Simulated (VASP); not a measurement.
Wanted: the native input for a VASP 6.6.1 run.

```
Task                   : single point
Functional             : PBE
Dispersion             : D3(BJ)
Potentials or basis    : VASP PAW PBE potentials, release 64 (Te, Pt)
Cutoff                 : 400 eV
k mesh                 : 9 × 9 × 1
Occupations            : gaussian, width 0.02 eV
Spin                   : no spin polarisation
Dipole correction      : yes
Further INCAR settings : ALGO = Normal; EDIFF = 1e-06; NBANDS = 18; NELMDL = -8
```

The structure of Te2Pt lies in POSCAR:

```
Te2Pt
1.0
    4.0270000000      0.0000000000      0.0000000000
   -2.0135000000      3.4874843010      0.0000000000
    0.0000000000      0.0000000000     31.4383923286
Te Pt
2 1
Direct
    0.6666666667      0.3333333333      0.4559773927
    0.3333333333      0.6666666667      0.5440226073
    0.0000000000      0.0000000000      0.5000000000
```

One way to write it, as run:

INCAR

```
SYSTEM = Te2Pt
ALGO     = Normal         ! electronic algorithm
DIPOL    = 0.5 0.5 0.500
EDIFF    = 1E-6           ! SCF threshold, eV
ENCUT    = 400            ! plane-wave cutoff, eV
GGA      = PE             ! functional
GGA_COMPAT= .False.      
IDIPOL   = 3            
ISIF     = 2              ! what is computed and relaxed
ISMEAR   = 0              ! smearing method
IVDW     = 12             ! dispersion correction
LASPH    = .True.         ! aspherical terms in the spheres
LCHARG   = .False.        ! write CHGCAR
LDIPOL   = .True.       
LREAL    = .False.        ! projectors in reciprocal space
LWAVE    = .False.        ! write WAVECAR
NBANDS   = 18             ! bands
NELM     = 120            ! most SCF steps
NELMDL   = -8           
PREC     = Accurate       ! precision mode
SIGMA    = 0.02           ! smearing width, eV
```

KPOINTS

```
k-points
0
Gamma
  9 9 1
  0 0 0
```

Potentials or basis: VASP PAW PBE potentials, release 64 (Te, Pt).

The run is started by

```console
$ cat potpaw_PBE.64/Te/POTCAR potpaw_PBE.64/Pt/POTCAR > POTCAR
$ mpirun -np 1 vasp_std > vasp.out
```

It gave:

| Quantity | Value |
| --- | --- |
| Largest force | 0.056 eV/Å |
| Band gap on the k mesh | 0.76 eV (least direct gap 1.02 eV) |
| Dispersion energy per atom | -0.337 eV |

Caveat: spin-orbit coupling is left out, which moves the levels of the heavy elements.

It took 80 s on 1 thread of Intel Xeon 8481C, on a shared host, peak memory 0.45 GiB.
